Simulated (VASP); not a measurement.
Wanted: the native input for a VASP 6.6.1 run.

- Task: single point
- Functional: PBE
- Potentials or basis: VASP PAW PBE potentials, release 64 (In_d, Ga_d, Sb, N)
- Cutoff: 520 eV
- k mesh: 8 × 8 × 8
- Occupations: gaussian, width 0.1 eV
- Spin: no spin polarisation
- Dipole correction: no
- Further INCAR settings: ALGO = Normal; EDIFF = 1e-06; NBANDS = 40

The structure of In3GaSbN lies in POSCAR:

```
In3GaSbN
1.0
    2.6030353906     -6.2618482950      0.0000000000
    2.6030353906      6.2618482950      0.0000000000
    0.0000000000      0.0000000000      5.4510047245
In Ga Sb N
3 1 1 1
Direct
    0.1757725790      0.8242274210      0.5000000000
    0.8242274210      0.1757725790      0.5000000000
    0.0000000000      0.0000000000      0.0000000000
    0.5000000000      0.5000000000      0.0000000000
    0.5000000000      0.5000000000      0.5000000000
    0.0000000000      0.0000000000      0.5000000000
```

The cell was generated, and may not be a known phase.

One way to write it, as run:

INCAR

```
  PREC = Accurate
  ENCUT = 520
  EDIFF = 1E-6
  ISMEAR = 0
  SIGMA = 0.1
  LREAL = F
  LASPH = T
  NELM = 100
  ALGO = Normal
  ISIF = 2
  LWAVE = F
  LCHARG = T
  GGA = PE
  LELF = T
  LVHAR = T
  NBANDS = 40
```

KPOINTS

```
Automatic mesh
0
Gamma
  8 8 8
```

Potentials or basis: VASP PAW PBE potentials, release 64 (In_d, Ga_d, Sb, N).

The run is started by

```sh
$ cat potpaw_PBE.64/In_d/POTCAR potpaw_PBE.64/Ga_d/POTCAR potpaw_PBE.64/Sb/POTCAR potpaw_PBE.64/N/POTCAR > POTCAR
$ mpirun -np 1 vasp_std > vasp.out
```

Results of the run:

```json
{"Pressure": "0.0 GPa", "Largest force": "0.023 eV/Å", "Band gap on the k mesh": "zero (bands 31 and 32 overlap by 0.94 eV)"}
```

Caveat: spin-orbit coupling is left out, which moves the levels of the heavy elements.

It took 17 min on 1 thread of Intel(R) Xeon(R) Platinum 8488C (Sapphire Rapids), on a shared host, peak memory 0.83 GiB.
